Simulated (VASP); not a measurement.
# TaS2 (v_r2.b) in VASP: single point with PBEsol+D3(BJ)

Aim: the single point of TaS2 (v_r2.b) with PBEsol+D3(BJ).

Program: VASP 6.6.1. These are calculated values, not measurements. Logs are shortened: lines on timing, memory, paths and dates and some standing lists are left out, and cuts for length are marked.

**1. The cell of the first run**

The cell holds a slab with vacuum, 3 atoms: a = 3.257 Å, b = 3.257 Å, c = 24.680 Å, α = 90.00°, β = 90.00°, γ = 120.00°.

**2. Single point, PBEsol+D3(BJ)**

The input, INCAR:

```
SYSTEM = TaS2
PREC     = Accurate       ! precision mode
ENCUT    = 400            ! plane-wave cutoff, eV
EDIFF    = 1E-6           ! SCF threshold, eV
ISMEAR   = 0              ! smearing method
SIGMA    = 0.04           ! smearing width, eV
LREAL    = .False.        ! projectors in reciprocal space
LASPH    = .True.         ! aspherical terms in the spheres
NELM     = 120            ! most SCF steps
ALGO     = Normal         ! electronic algorithm
ISIF     = 2              ! what is computed and relaxed
LWAVE    = .False.        ! write WAVECAR
LCHARG   = .False.        ! write CHGCAR
LDIPOL   = .True.       
IDIPOL   = 3            
DIPOL    = 0.5 0.5 0.635
GGA      = PS             ! functional
IVDW     = 12             ! dispersion correction
NBANDS   = 18             ! bands
GGA_COMPAT= .False.      
NELMDL   = -8
```

The input, KPOINTS:

```
regular mesh
0
Gamma
  12 12 1
  0 0 0
```

The input, POSCAR:

```
TaS2
1.0
    3.2573324220      0.0000000000      0.0000000000
   -1.6286662110      2.8209326260      0.0000000000
    0.0000000000      0.0000000000     24.6800000000
S Ta
2 1
Direct
    0.6666666667      0.3333333333      0.5716813148
    0.6666666667      0.3333333333      0.6986207481
    0.3333333333      0.6666666667      0.6348650731
```

Potentials or basis: VASP PAW PBE potentials, release 64 (S, Ta_pv).

Run with:

```
cat potpaw_PBE.64/S/POTCAR potpaw_PBE.64/Ta_pv/POTCAR > POTCAR
mpirun -np 1 vasp_std > vasp.out
```

OUTCAR:

```text
SYSTEM = TaS2
   PREC = Accurate
   ENCUT = 400
   EDIFF = 1E-6
   ISMEAR = 0
   LREAL = .False.
   LASPH = .True.
   NELM = 120
   ISIF = 2
   GGA = PS
   IVDW = 12
   NELMDL = -8
 IVDW          = 12

 ion  position               nearest neighbor table
   1  0.667  0.333  0.572-   3 2.44   3 2.44   3 2.44
   2  0.667  0.333  0.699-   3 2.45   3 2.45   3 2.45
   3  0.333  0.667  0.635-   1 2.44   1 2.44   1 2.44   2 2.45   2 2.45   2 2.45

  LATTYP: Found a hexagonal cell.
 ALAT       =     3.2573324220
 C/A-ratio  =     7.5767520175

  Lattice vectors:

 A1 = (   3.2573324220,   0.0000000000,   0.0000000000)
 A2 = (  -1.6286662110,   2.8209326260,   0.0000000000)
 A3 = (   0.0000000000,   0.0000000000,  24.6800000000)

Analysis of symmetry for initial positions (statically):
=====================================================================
 Subroutine PRICEL returns:
 Original cell was already a primitive cell.

 Routine SETGRP: Setting up the symmetry group for a
 hexagonal supercell.

 Subroutine GETGRP returns: Found  6 space group operations
 (whereof  6 operations were pure point group operations)
 out of a pool of 24 trial point group operations.

The static configuration has the point symmetry C_3v.

Analysis of symmetry for dynamics (positions and initial velocities):
=====================================================================
 Subroutine PRICEL returns:
 Original cell was already a primitive cell.

 Routine SETGRP: Setting up the symmetry group for a
 hexagonal supercell.

 Subroutine GETGRP returns: Found  6 space group operations
 (whereof  6 operations were pure point group operations)
 out of a pool of 24 trial point group operations.

The dynamic configuration has the point symmetry C_3v.

 Subroutine INISYM returns: Found  6 space group operations
 (whereof  6 operations are pure point group operations),
 and found     1 'primitive' translations

----------------------------------------------------------------------------------------

                                     Primitive cell

  volume of cell :     226.7775

  direct lattice vectors                    reciprocal lattice vectors
     3.257332422  0.000000000  0.000000000     0.306999677  0.177246346  0.000000000
    -1.628666211  2.820932626  0.000000000     0.000000000  0.354492692  0.000000000
     0.000000000  0.000000000 24.680000000     0.000000000  0.000000000  0.040518639

  length of vectors
     3.257332422  3.257332422 24.680000000     0.354492692  0.354492692  0.040518639

  position of ions in fractional coordinates (direct lattice)
[... 84 lines left out ...]
   TEBEG  =    0.0;   TEEND  =   0.0 temperature during run
   PSTRESS=    0.0 pullay stress
   NELECT =      23.0000    total number of electrons
   NUPDOWN=      -1.0000    fix difference up-down
   EMIN   =  10.00;   EMAX   =-10.00  energy-range for DOS
   EFERMI =   0.00;   METHOD = LEGACY
   ISMEAR =     0;   SIGMA  =   0.04  broadening in eV -4-tet -1-fermi 0-gaus
   EFERMI_NEDOS =   21; number of points for ismear=-14 and -15
   IALGO  =     38    algorithm
   IMIX   =      4    mixing-type and parameters
     AMIX     =   0.40;   BMIX     =  1.00
     AMIX_MAG =   1.60;   BMIX_MAG =  1.00
  volume/ion in A,a.u.               =      75.59       510.12
  Fermi-wavevector in a.u.,A,eV,Ry     =   0.763456  1.442723  7.930365  0.582865
  Thomas-Fermi vector in A             =   1.863142
   LORBIT       =      0    0 simple, 1 ext, 2 COOP (PROOUT), +10 PAW based schemes
   GGA     = PS    functional components
   LHFCALC =     F    Hartree Fock is set to
   AEXX    =    0.0000 exact exchange contribution
   IVDW    =    12    specifies the selected vdW correction
   LEPSILON=     F    determine dielectric tensor
   LRPA    =     F    only Hartree local field effects (RPA)
 non-spin polarized calculation
 Gauss-broadening in eV      SIGMA  =   0.04
  energy-cutoff  :      400.00
  volume of cell :      226.78
 maximum number of plane-waves:      4156
 NGX is ok and might be reduce to    24
   NGX = 11   NGY = 11   NGZ = 81

 dipolmoment           0.000000      0.000000     -0.000001 electrons x Angstroem

 number of electron      22.9999999 magnetization

 dipolmoment           0.000000      0.000000      0.001723 electrons x Angstroem

 Free energy of the ion-electron system (eV)
  ---------------------------------------------------
  ext. energy  EPLUGINS =         0.00000000
  ---------------------------------------------------
  free energy    TOTEN  =       -24.57969743 eV

  energy without entropy =      -24.57825023  energy(sigma->0) =      -24.57897383

 E-fermi :  -3.2750     XC(G=0):  -3.0501

 val. band max:       -3.2834940407   @ k =   0.2500  -0.0000   0.0000
 cond. band min:      -3.1679113179   @ k =   0.3333   0.1667   0.0000
 fundamental gap:      0.1155827229
 Fermi energy:        -3.2750112633

 k-point     1 :       0.0000    0.0000    0.0000
  band No.  band energies     occupation
      1     -37.5564      2.00000
      2     -37.3863      2.00000
      3     -37.3863      2.00000
      4     -17.4349      2.00000
      5     -15.7942      2.00000
      6      -9.0378      2.00000
[... 376 lines left out ...]
      5     -15.0742      2.00000
      6      -8.4024      2.00000
[... 10 lines left out ...]
     17       3.9200      0.00000
     18       4.2614      0.00000

------------------------ aborting loop because EDIFF is reached ----------------------------------------

 vacuum level on the upper side and lower side of the slab       (xc-potential included)         0.009        -0.025

 Edisp (eV)   -0.72412

 E8    (eV) :    -0.4930

  FORCE on cell =-STRESS in cart. coord.  units (eV):
  Direction    XX          YY          ZZ          XY          YZ          ZX
  --------------------------------------------------------------------------------------
  -------------------------------------------------------------------------------------
  Total       0.57365     0.57365     0.11767     0.00000     0.00000     0.00000
  in kB       4.05280     4.05280     0.83136     0.00000     0.00000     0.00000
  external pressure =        2.98 kB  Pullay stress =        0.00 kB

 VOLUME and BASIS-vectors are now :
 -----------------------------------------------------------------------------
  energy-cutoff  :      400.00
  volume of cell :      226.78
      direct lattice vectors                 reciprocal lattice vectors
     3.257332422  0.000000000  0.000000000     0.306999677  0.177246346  0.000000000
    -1.628666211  2.820932626  0.000000000     0.000000000  0.354492692  0.000000000
     0.000000000  0.000000000 24.680000000     0.000000000  0.000000000  0.040518639

 POSITION                                       TOTAL-FORCE (eV/Angst)
 -----------------------------------------------------------------------------------
      1.62867      0.94031     14.10909        -0.000000     -0.000000     -0.135318
      1.62867      0.94031     17.24196         0.000000      0.000000     -0.042220
     -0.00000      1.88062     15.66847        -0.000000     -0.000000      0.177537
 -----------------------------------------------------------------------------------
    total drift:                               -0.000000      0.000000     -0.000302

  FREE ENERGIE OF THE ION-ELECTRON SYSTEM (eV)
  ---------------------------------------------------
  free  energy   TOTEN  =       -25.3038146053 eV

  energy  without entropy=      -25.3023674035  energy(sigma->0) =      -25.30309100

 vacuum level on the upper side and lower side of the slab         2.671         2.640
```

stdout:

```text
POSCAR found type information on POSCAR S Ta
 POSCAR found :  2 types and       3 ions
 scaLAPACK will be used
 -----------------------------------------------------------------------------
|                                                                             |
|                                                                             |
|     You enforced a specific xc type in the INCAR file but a different       |
|     I HOPE YOU KNOW WHAT YOU ARE DOING!                                     |
|                                                                             |
 -----------------------------------------------------------------------------

 LDA part: xc-table for (Slater+PW92), standard interpolation
 POSCAR, INCAR and KPOINTS ok, starting setup
 FFT: planning ... GRIDC
 FFT: planning ... GRID_SOFT
 FFT: planning ... GRID
 WAVECAR not read
 entering main loop
```

Wall time 2.4 min (1 thread of AMD EPYC 7R13, shared host); peak memory 0.28 GiB.

Results:

* Free energy: -25.3038 eV
* Largest force: 0.178 eV/Å
* Dispersion energy per atom: -0.241 eV

Forces on the atoms (eV/Å):
```
S    0.000  0.000 -0.135
S    0.000  0.000 -0.042
Ta   0.000  0.000  0.178
```

Levels at points of the mesh, in eV from the Fermi level:
```tsv
k point	band 9	band 10	band 11	band 12	band 13	band 14
(0.00, 0.00, 0.00)	-1.63	-1.09	-1.09	0.94	3.52	3.52
(0.50, 0.00, 0.00)	-2.84	-1.60	-1.02	-0.26	4.03	4.37
```

Caveat: the PAW data sets were made with another functional, which shifts forces and pressure a little; spin-orbit coupling is left out, which moves the levels of the heavy elements.
